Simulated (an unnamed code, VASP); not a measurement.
Ga2PN: VASP beside the unnamed code

```
Ga P N
1.0
     1.75580    1.01371    5.81823
    -1.75580    1.01371    5.81823
     0.00000   -2.02742    5.81823
Ga P N
2 1 1
Direct
  0.01072 0.01072 0.01072
  0.48732 0.48732 0.48732
  0.87649 0.87649 0.87649
  0.37548 0.37548 0.37548
```

Alike in both runs: functional PBEsol; k mesh 6 × 6 × 6; occupations gaussian, width 0.1 eV; no spin polarisation.

The unnamed code relaxed the structure, and its values are those at the end. VASP's run is a single point on that final structure, the one shown.

```csv
,VASP,unnamed code
version,VASP 6.6.1,unnamed code
potentials or method,"VASP PAW PBE potentials, release 64 (Ga_d, P, N)","scalar-relativistic, plane waves, PAW"
plane-wave cutoff (eV),600,420
valence electrons in the cell,36,36
```

VASP gave:

```
gap on the k mesh at the Fermi level (eV) : none
pressure (GPa)                            : 0.0
rms of the force components (eV/Å)        : 0.010
```

**Question.** Which values does the unnamed code return?

**Answer.** gap on the k mesh at the Fermi level (eV): none; pressure (GPa): 0.2; rms of the force components (eV/Å): 0.012.

VASP's potentials were made for PBE, not for PBEsol. A gap of «none» marks a metal or a gap that the smearing closes. The functional is the same, so the differences come from potentials, cutoffs and numerics.

How long it took:

|  | VASP | unnamed code |
| --- | --- | --- |
| wall time | not given | 16 s |
| run on | 1 core | 4 threads |
| processor | virtual AMD Turin | Intel Xeon at 2.5 GHz (Skylake/Cascade Lake) |
| launch command | `mpirun -np 1 vasp_std > vasp.out` | `dft run input.yaml --threads 4 --pin off --max-ram 12288MiB --backend cpu --events-out ev --progress --plain --runs-dir out` |

Each run was timed once on a shared host, so it is rough. The unnamed code's time covers its whole relaxation, of 5 steps. The unnamed code was a development build.
